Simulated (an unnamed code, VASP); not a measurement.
**Two plane-wave programs on FeGe**

INCAR

```
SYSTEM = FeGe
ALGO = Normal
EDIFF = 1E-7
ENCUT = 520
GGA = PS
ISIF = 2
ISMEAR = -1
ISPIN = 2
LASPH = .TRUE.
LCHARG = .FALSE.
LMAXMIX = 4
LORBIT = 11
LREAL = .FALSE.
LWAVE = .FALSE.
MAGMOM = 0 0 0 0 4.5 4.5 4.5 4.5
NBANDS = 58
NELM = 150
NUPDOWN = 18.0
PREC = Accurate
SIGMA = 0.05
```

The input KPOINTS:

```
k-points
0
G
  5 5 5
  0 0 0
```

POSCAR

```
FeGe
1.0
    4.6890000000      0.0000000000      0.0000000000
    0.0000000000      4.6890000000      0.0000000000
    0.0000000000      0.0000000000      4.6890000000
Ge Fe
4 4
Direct
    0.1580000000      0.3420000000      0.6580000000
    0.3420000000      0.6580000000      0.1580000000
    0.6580000000      0.1580000000      0.3420000000
    0.8420000000      0.8420000000      0.8420000000
    0.8650000000      0.6350000000      0.3650000000
    0.6350000000      0.3650000000      0.8650000000
    0.3650000000      0.8650000000      0.6350000000
    0.1350000000      0.1350000000      0.1350000000
```

input.yaml

```yaml
crystal:
  lattice:
    - [4.689, 0.0, 0.0]
    - [0.0, 4.689, 0.0]
    - [0.0, 0.0, 4.689]
  atoms:
    - { symbol: Ge, position: [0.158, 0.342, 0.658] }
    - { symbol: Ge, position: [0.342, 0.658, 0.158] }
    - { symbol: Ge, position: [0.658, 0.158, 0.342] }
    - { symbol: Ge, position: [0.842, 0.842, 0.842] }
    - { symbol: Fe, position: [0.865, 0.635, 0.365], spin: 4.5 }
    - { symbol: Fe, position: [0.635, 0.365, 0.865], spin: 4.5 }
    - { symbol: Fe, position: [0.365, 0.865, 0.635], spin: 4.5 }
    - { symbol: Fe, position: [0.135, 0.135, 0.135], spin: 4.5 }
hamiltonian:
  xc: pbesol
  pseudopotentials: { kind: paw }
magnetization:
  spin_polarized: true
  initial_magnetization: 18.0
  spin_locking: { lock_magnetization: hard }
kpoints:
  mp_grid: { grid: [5, 5, 5] }
scf:
  occupations: { method: fermi_dirac, width: 0.05 }
  lower_state_search: "off"
output:
  forces: true
  stress: true
  eigenvalues: true
  write_density: true
  write_potential: true
  elf: true
  volumetric_format: npy
```

Alike in both runs: task single point; functional PBEsol; k mesh 5 × 5 × 5; occupations fermi-dirac, width 0.05 eV; collinear spin; fixed moment 18 μB.

|  | VASP | unnamed code |
| --- | --- | --- |
| version | VASP 6.6.1 | unnamed code |
| potentials or method | VASP PAW PBE potentials, release 64 (Ge_d, Fe) | unnamed-code PAW |
| plane-wave cutoff (eV) | 520 | 420 |
| valence electrons in the cell | 88 | 120 |

|  | VASP | unnamed code | unnamed code less VASP |
| --- | --- | --- | --- |
| rms of the force components (eV/Å) | 0.661 | 0.662 | +0.0010 |
| net moment per atom (μB) | 2.25 | 2.25 | 0.000 |
| size of the moment on the site where the two differ most (μB) | 3.63 | 3.47 | -0.157 |

VASP's potentials were made for PBE, not for PBEsol. Site moments also hang on the region over which each program counts them. Atom by atom the forces differ by 0.002 eV/Å (rms over components). With one functional, cell and mesh, what is left measures potentials, basis and numerics. VASP's potentials hold 88 valence electrons a cell and the unnamed code's 120, so a difference there can come from the potentials and not from the codes.

Cost of the runs:

- unnamed code: 8.7 s of wall time on 4 threads of an Arm Neoverse V2, started by `dft run input.yaml --threads 4 --pin off --max-ram 11264MiB --backend cpu --events-out ev --progress --plain --runs-dir out`.

Each run was timed once on a shared host, so it is rough. A run may also have computed things that aren't shown. The unnamed code was a development build.
